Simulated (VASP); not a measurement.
# Hf (Im-3m) in VASP: settings compared

Hf is run at these levels: PBE0, PBEsol-based global hybrid with 25 % exact exchange, B3LYP, HSE06; tasks: single point.

Program: VASP 6.6.1. These are calculated values, not measurements. Logs are shortened: lines on timing, memory, paths and dates and some standing lists are left out, and cuts for length are marked.

### Step 1. The cell of the first run

It takes space group Im-3m (No. 229, cubic). Conventional cell: a = 3.586 Å, b = 3.586 Å, c = 3.586 Å, α = 90.00°, β = 90.00°, γ = 90.00°. Within 4.1 Å of Hf (site symmetry m-3m) lie 14 Hf at 3.11 to 3.59 Å.

This isn't the form of Hf at room conditions, which is hcp.

### Step 2. Single point, PBE0

Input file POSCAR:

```
Hf
1.0
   -1.7927856326      1.7927856326      1.7927856326
    1.7927856326     -1.7927856326      1.7927856326
    1.7927856326      1.7927856326     -1.7927856326
Hf
1
Direct
    0.0000000000      0.0000000000      0.0000000000
```

Input file INCAR.step1:

```
ALGO = Normal
EDIFF = 1E-5
ENCUT = 520
GGA = PE
ISIF = 2
ISMEAR = -1
LASPH = T
LCHARG = F
LREAL = F
LWAVE = T
NBANDS = 11
NELM = 80
PREC = Accurate
SIGMA = 0.05
```

Input file INCAR.step2:

```
AEXX = 0.25
ALGO = Normal
EDIFF = 1E-6
ENCUT = 520
GGA = PE
ISIF = 2
ISMEAR = -1
ISTART = 1
LASPH = T
LCHARG = F
LHFCALC = T
LREAL = F
LWAVE = F
NBANDS = 11
NELM = 80
PREC = Accurate
PRECFOCK = Normal
SIGMA = 0.05
```

Input file KPOINTS:

```
k-points
0
Gamma
  5 5 5
```

Potentials or basis: VASP PAW PBE potentials, release 64 (Hf_pv).

Launch:

```bash
$ cat potpaw_PBE.64/Hf_pv/POTCAR > POTCAR
$ cp INCAR.step1 INCAR
$ mpirun -np 1 vasp_std > vasp.out
$ cp INCAR.step2 INCAR
$ mpirun -np 1 vasp_std > vasp.out
```

OUTCAR:

```text
AEXX = 0.25
   EDIFF = 1E-6
   ENCUT = 520
   GGA = PE
   ISIF = 2
   ISMEAR = -1
   ISTART = 1
   LASPH = T
   LHFCALC = T
   LREAL = F
   NELM = 80
   PREC = Accurate
   PRECFOCK = Normal

 ion  position               nearest neighbor table
   1  0.000  0.000  0.000-

  LATTYP: Found a body centered cubic cell.
 ALAT       =     3.5855712652

  Lattice vectors:

 A1 = (  -1.7927856326,   1.7927856326,   1.7927856326)
 A2 = (   1.7927856326,  -1.7927856326,   1.7927856326)
 A3 = (   1.7927856326,   1.7927856326,  -1.7927856326)

Analysis of symmetry for initial positions (statically):
=====================================================================
 Subroutine PRICEL returns:
 Original cell was already a primitive cell.

 Routine SETGRP: Setting up the symmetry group for a
 body centered cubic supercell.

 Subroutine GETGRP returns: Found 48 space group operations
 (whereof 48 operations were pure point group operations)
 out of a pool of 48 trial point group operations.

The static configuration has the point symmetry O_h .

Analysis of symmetry for dynamics (positions and initial velocities):
=====================================================================
 Subroutine PRICEL returns:
 Original cell was already a primitive cell.

 Routine SETGRP: Setting up the symmetry group for a
 body centered cubic supercell.

 Subroutine GETGRP returns: Found 48 space group operations
 (whereof 48 operations were pure point group operations)
 out of a pool of 48 trial point group operations.

The dynamic configuration has the point symmetry O_h .

 Subroutine INISYM returns: Found 48 space group operations
 (whereof 48 operations are pure point group operations),
 and found     1 'primitive' translations

----------------------------------------------------------------------------------------

                                     Primitive cell

  volume of cell :      23.0486

  direct lattice vectors                    reciprocal lattice vectors
    -1.792785633  1.792785633  1.792785633     0.000000000  0.278895586  0.278895586
     1.792785633 -1.792785633  1.792785633     0.278895586  0.000000000  0.278895586
     1.792785633  1.792785633 -1.792785633     0.278895586  0.278895586  0.000000000

  length of vectors
     3.105195803  3.105195803  3.105195803     0.394417921  0.394417921  0.394417921

  position of ions in fractional coordinates (direct lattice)
     0.000000000  0.000000000  0.000000000

  ion indices of the primitive-cell ions
   primitive index   ion index
                 1           1

----------------------------------------------------------------------------------------

 KPOINTS: k-points

Automatic generation of k-mesh.
 Grid dimensions read from file:
 generate k-points for:    5    5    5

 Generating k-lattice:

  Cartesian coordinates                     Fractional coordinates (reciprocal lattice)
     0.000000000  0.055779117  0.055779117     0.200000000  0.000000000  0.000000000
     0.055779117  0.000000000  0.055779117     0.000000000  0.200000000  0.000000000
     0.055779117  0.055779117  0.000000000     0.000000000  0.000000000  0.200000000

  Length of vectors
     0.078883584  0.078883584  0.078883584

  Shift w.r.t. Gamma in fractional coordinates (k-lattice)
     0.000000000  0.000000000  0.000000000

 Subroutine IBZKPT returns following result:
 ===========================================

 Found     10 irreducible k-points:

 Following reciprocal coordinates:
            Coordinates               Weight
  0.000000  0.000000  0.000000      1.000000
  0.200000  0.000000  0.000000     12.000000
  0.400000  0.000000  0.000000     12.000000
  0.200000  0.200000  0.000000     24.000000
  0.400000  0.200000 -0.000000     24.000000
  0.200000  0.200000  0.200000      8.000000
 -0.200000  0.200000  0.200000      6.000000
 -0.400000  0.400000  0.200000     24.000000
 -0.400000 -0.400000  0.200000      8.000000
 -0.400000  0.400000  0.400000      6.000000
   k-points           NKPTS =     10   k-points in BZ     NKDIM =    125   number of bands    NBANDS=     11
   number of dos      NEDOS =    301   number of ions     NIONS =      1
   total plane-waves  NPLWV =  13824
   dimension x,y,z NGX =    24 NGY =   24 NGZ =   24
   dimension x,y,z NGXF=    48 NGYF=   48 NGZF=   48
   ions per type =               1
   NGX,Y,Z   is equivalent  to a cutoff of  12.85, 12.85, 12.85 a.u.
   NGXF,Y,Z  is equivalent  to a cutoff of  25.70, 25.70, 25.70 a.u.
 SYSTEM =  unknown system
   PREC   = accura    normal or accurate (medium, high low for compatibility)
   ISTART =      1    job   : 0-new  1-cont  2-samecut
   ICHARG =      0    charge: 1-file 2-atom 10-const
   ISPIN  =      1    spin polarized calculation?
   LNONCOLLINEAR =      F non collinear calculations
   LSORBIT =      F    spin-orbit coupling
   LASPH  =      T    aspherical Exc in radial PAW
   ENCUT  =  520.0 eV  38.22 Ry    6.18 a.u.   5.77  5.77  5.77*2*pi/ulx,y,z
   NELM   =     80;   NELMIN=  2; NELMDL=  0     # of ELM steps
   EDIFF  = 0.1E-05   stopping-criterion for ELM
   LREAL  =      F    real-space projection
   EDIFFG = 0.1E-04   stopping-criterion for IOM
   NSW    =      0    number of steps for IOM
   IBRION =     -1    ionic relax: 0-MD 1-quasi-New 2-CG
   NFREE  =      0    steps in history (QN), initial steepest desc. (CG)
   ISIF   =      2    stress and relaxation
   ISYM   =      3    0-nonsym 1-usesym 2-fastsym
   POTIM  = 0.5000    time-step for ionic-motion
   TEBEG  =    0.0;   TEEND  =   0.0 temperature during run
   PSTRESS=    0.0 pullay stress
   NELECT =      10.0000    total number of electrons
   NUPDOWN=      -1.0000    fix difference up-down
   EMIN   =  10.00;   EMAX   =-10.00  energy-range for DOS
   EFERMI =   0.00;   METHOD = LEGACY
   ISMEAR =    -1;   SIGMA  =   0.05  broadening in eV -4-tet -1-fermi 0-gaus
   EFERMI_NEDOS =   21; number of points for ismear=-14 and -15
   IALGO  =     38    algorithm
   IMIX   =      1    mixing-type and parameters
     AMIX     =   0.40;   BMIX     =  1.00
     AMIX_MAG =   1.60;   BMIX_MAG =  1.00
  volume/ion in A,a.u.               =      23.05       155.54
  Fermi-wavevector in a.u.,A,eV,Ry     =   1.239348  2.342027 20.898311  1.535983
  Thomas-Fermi vector in A             =   2.373835
   LORBIT       =      0    0 simple, 1 ext, 2 COOP (PROOUT), +10 PAW based schemes
   GGA     = PE    functional components
   LHFCALC =     T    Hartree Fock is set to
   PRECFOCK=normal    Normal, Fast or Accurate (Low or Medium for compatibility)
   ENCUT4O =  -1.0   cutoff for four orbital integrals eV
   NKREDX  =     1    reduce k-point grid by
   NKREDY  =     1    reduce k-point grid by
   NKREDZ  =     1    reduce k-point grid by
   AEXX    =    0.2500 exact exchange contribution
   HFSCREEN=    0.0000 screening length (either q_TF or 0.3 A-1)
   HFSCREENC=   0.0000 screening length for correlation (either q_TF or 0.3 A-1)
   ENCUTFOCK=  -1.0 apply spherical cutoff to Coloumb kernel
   IVDW    =     0    specifies the selected vdW correction
   LEPSILON=     F    determine dielectric tensor
   LRPA    =     F    only Hartree local field effects (RPA)
 non-spin polarized calculation
  energy-cutoff  :      520.00
  volume of cell :       23.05
 maximum number of plane-waves:       638
  NGX = 18; NGY = 18; NGZ = 18

 number of electron      10.0000003 magnetization

 Free energy of the ion-electron system (eV)
  ---------------------------------------------------
  ext. energy  EPLUGINS =         0.00000000
  ---------------------------------------------------
  free energy    TOTEN  =       -11.99362122 eV

  energy without entropy =      -11.98023477  energy(sigma->0) =      -11.98692800

 E-fermi :   4.1611     XC(G=0):  -8.7775

 val. band max:        3.8435269151   @ k =   0.4000   0.0000   0.0000
 cond. band min:       4.1692556620   @ k =   0.4000   0.2000  -0.0000
 fundamental gap:      0.3257287469
 Fermi energy:         4.1610972227

 k-point     1 :       0.0000    0.0000    0.0000
  band No.  band energies     occupation
      1     -28.3351      2.00000
      2     -28.3351      2.00000
      3     -28.3351      2.00000
      4      -4.1114      2.00000
      5       6.8068      0.00000
      6       6.8068      0.00000
      7       6.8068      0.00000
      8       9.6336      0.00000
      9       9.6336      0.00000
     10      18.6716      0.00000
     11      18.6716      0.00000

 k-point     2 :       0.2000    0.0000    0.0000
  band No.  band energies     occupation
      1     -28.6391      2.00000
      2     -28.4263      2.00000
      3     -28.3371      2.00000
      4      -2.6147      2.00000
      5       5.8077      0.00000
      6       5.8884      0.00000
      7       8.2278      0.00000
      8       8.9903      0.00000
      9       9.6523      0.00000
     10      19.2427      0.00000
     11      19.2542      0.00000

 k-point     3 :       0.4000    0.0000    0.0000
  band No.  band energies     occupation
      1     -29.1019      2.00000
      2     -28.5686      2.00000
      3     -28.3394      2.00000
      4      -0.1452      2.00000
      5       3.8435      1.99652
      6       4.9970      0.00000
      7       9.5047      0.00000
      8      10.2193      0.00000
      9      11.8238      0.00000
     10      16.3324      0.00000
     11      16.3531      0.00000
[... 71 lines left out ...]
 k-point     9 :      -0.4000   -0.4000    0.2000
  band No.  band energies     occupation
      1     -28.9326      2.00000
      2     -28.9326      2.00000
      3     -28.5861      2.00000
      4       2.2167      2.00000
      5       2.2167      2.00000
      6       5.1112      0.00000
      7       9.8687      0.00000
      8       9.8687      0.00000
      9      13.6578      0.00000
     10      15.4654      0.00000
     11      15.4654      0.00000

 k-point    10 :      -0.4000    0.4000    0.4000
  band No.  band energies     occupation
      1     -28.9047      2.00000
      2     -28.8433      2.00000
      3     -28.8433      2.00000
      4       1.3490      2.00000
      5       1.4621      2.00000
      6       9.3010      0.00000
      7       9.3010      0.00000
      8      10.4518      0.00000
      9      11.3804      0.00000
     10      15.9141      0.00000
     11      15.9141      0.00000

------------------------ aborting loop because EDIFF is reached ----------------------------------------

  FORCE on cell =-STRESS in cart. coord.  units (eV):
  Direction    XX          YY          ZZ          XY          YZ          ZX
  --------------------------------------------------------------------------------------
  -------------------------------------------------------------------------------------
  Total       -0.9111451     -0.9111451     -0.9111451     -0.0000000     -0.0000000      0.0000000
  in kB      -63.3363497    -63.3363497    -63.3363497     -0.0000000     -0.0000000      0.0000000
  external PRESSURE =     -63.3363497 kB  Pullay stress =       0.0000000 kB

 VOLUME and BASIS-vectors are now :
 -----------------------------------------------------------------------------
  energy-cutoff  :      520.00
  volume of cell :       23.05
      direct lattice vectors                 reciprocal lattice vectors
    -1.792785633  1.792785633  1.792785633     0.000000000  0.278895586  0.278895586
     1.792785633 -1.792785633  1.792785633     0.278895586  0.000000000  0.278895586
     1.792785633  1.792785633 -1.792785633     0.278895586  0.278895586  0.000000000

 POSITION                                       TOTAL-FORCE (eV/Angst)
 -----------------------------------------------------------------------------------
      0.00000      0.00000      0.00000        -0.000000     -0.000000     -0.000000
 -----------------------------------------------------------------------------------
    total drift:                                0.000000     -0.000000      0.000000

  FREE ENERGIE OF THE ION-ELECTRON SYSTEM (eV)
  ---------------------------------------------------
  free  energy   TOTEN  =       -11.9936212235 eV

  energy  without entropy=      -11.9802347691  energy(sigma->0) =      -11.98692800
```

Run time: 2.7 min. Hardware: 1 thread of AMD EPYC 7R13 (Zen 3), shared host; peak memory 0.12 GiB.

What came out:

* Free energy: -11.9936 eV
* Pressure: -6.3 GPa
* Band gap on the k mesh: zero (bands 5 and 6 overlap by 3.77 eV)

Caveat: the k points lie up to 0.50 Å⁻¹ apart, too coarse for converged energies and pressures of a metal; the PAW data sets were made with another functional, which shifts forces and pressure a little; spin-orbit coupling is left out, which moves the levels of the heavy elements.

### Step 3. Single point, PBE0

This run uses another cell than the first one, of 23.52 Å³/atom.

Input file POSCAR:

```
Hf
1.0
   -1.8050000000      1.8050000000      1.8050000000
    1.8050000000     -1.8050000000      1.8050000000
    1.8050000000      1.8050000000     -1.8050000000
Hf
1
Direct
    0.0000000000      0.0000000000      0.0000000000
```

Input file INCAR.step1:

```
  ALGO = Normal
  EDIFF = 1E-5
  ENCUT = 520
  GGA = PE
  ISIF = 2
  ISMEAR = -1
  LASPH = T
  LCHARG = F
  LREAL = F
  LWAVE = T
  NBANDS = 11
  NELM = 60
  PREC = Accurate
  SIGMA = 0.05
```

Input file INCAR.step2:

```
  AEXX = 0.25
  ALGO = Normal
  EDIFF = 1E-6
  ENCUT = 520
  GGA = PE
  ISIF = 2
  ISMEAR = -1
  ISTART = 1
  LASPH = T
  LCHARG = F
  LHFCALC = T
  LREAL = F
  LWAVE = F
  NBANDS = 11
  NELM = 60
  PREC = Accurate
  PRECFOCK = Normal
  SIGMA = 0.05
```

KPOINTS is that of step 2.

Potentials or basis: VASP PAW PBE potentials, release 64 (Hf_pv).

Launch:

```bash
$ cat potpaw_PBE.64/Hf_pv/POTCAR > POTCAR
$ cp INCAR.step1 INCAR
$ mpirun -np 1 vasp_std > vasp.out
$ cp INCAR.step2 INCAR
$ mpirun -np 1 vasp_std > vasp.out
```

Wall time 2.7 min (1 thread of AMD EPYC 7R13 (Zen 3), shared host); peak memory 0.12 GiB.

The run converged. Its results:

| Item | Value |
| --- | --- |
| Free energy | -11.9720 eV |
| Pressure | -8.2 GPa |
| Band gap on the k mesh | zero (bands 5 and 6 overlap by 3.72 eV) |

Levels at points of the mesh, in eV from the Fermi level:
```tsv
k point	band 2	band 3	band 4	band 5	band 6	band 7	band 8	band 9
(0.00, 0.00, 0.00)	-32.54	-32.54	-8.17	2.66	2.66	2.66	5.43	5.43
```

Caveat: the k points lie up to 0.49 Å⁻¹ apart, too coarse for converged energies and pressures of a metal; the PAW data sets were made with another functional, which shifts forces and pressure a little; spin-orbit coupling is left out, which moves the levels of the heavy elements.

### Step 4. Single point, PBEsol-based global hybrid with 25 % exact exchange

This run uses another cell than the first one, of 23.52 Å³/atom.

POSCAR is that of step 3.

Input file INCAR.step1:

```
ALGO = Normal
EDIFF = 1E-5
ENCUT = 520
GGA = PE
ISIF = 2
ISMEAR = -1
LASPH = True
LCHARG = False
LREAL = False
LWAVE = True
NBANDS = 11
NELM = 60
PREC = Accurate
SIGMA = 0.05
```

Input file INCAR.step2:

```
AEXX = 0.25
ALGO = Normal
EDIFF = 1E-6
ENCUT = 520
GGA = PS
ISIF = 2
ISMEAR = -1
ISTART = 1
LASPH = True
LCHARG = False
LHFCALC = True
LREAL = False
LWAVE = False
NBANDS = 11
NELM = 60
PREC = Accurate
PRECFOCK = Normal
SIGMA = 0.05
```

KPOINTS is that of step 3.

Launch:

```bash
$ cat potpaw_PBE.64/Hf_pv/POTCAR > POTCAR
$ cp INCAR.step1 INCAR
$ mpirun -np 1 vasp_std > vasp.out
$ cp INCAR.step2 INCAR
$ mpirun -np 1 vasp_std > vasp.out
```

Wall time 2.6 min (1 thread of AMD EPYC 7R13 (Zen 3), shared host); peak memory 0.12 GiB.

The run converged. Its results:

```yaml
Free_energy: -12.3153 eV
Pressure: -11.2 GPa
Band_gap_on_the_k_mesh: zero (bands 5 and 6 overlap by 3.69 eV)
```

Levels at points of the mesh, in eV from the Fermi level:
```tsv
k point	band 1	band 2	band 3	band 4	band 5	band 6	band 7	band 8	band 9	band 10
(0.00, 0.00, 0.00)	-32.54	-32.54	-32.54	-8.19	2.60	2.60	2.60	5.38	5.38	14.46
```

Caveat: the k points lie up to 0.49 Å⁻¹ apart, too coarse for converged energies and pressures of a metal; the PAW data sets were made with another functional, which shifts forces and pressure a little; spin-orbit coupling is left out, which moves the levels of the heavy elements.

(Part 1 of 2 ends here.)

The gap in the log of VASP goes by the Fermi energy; the results here count the filled bands.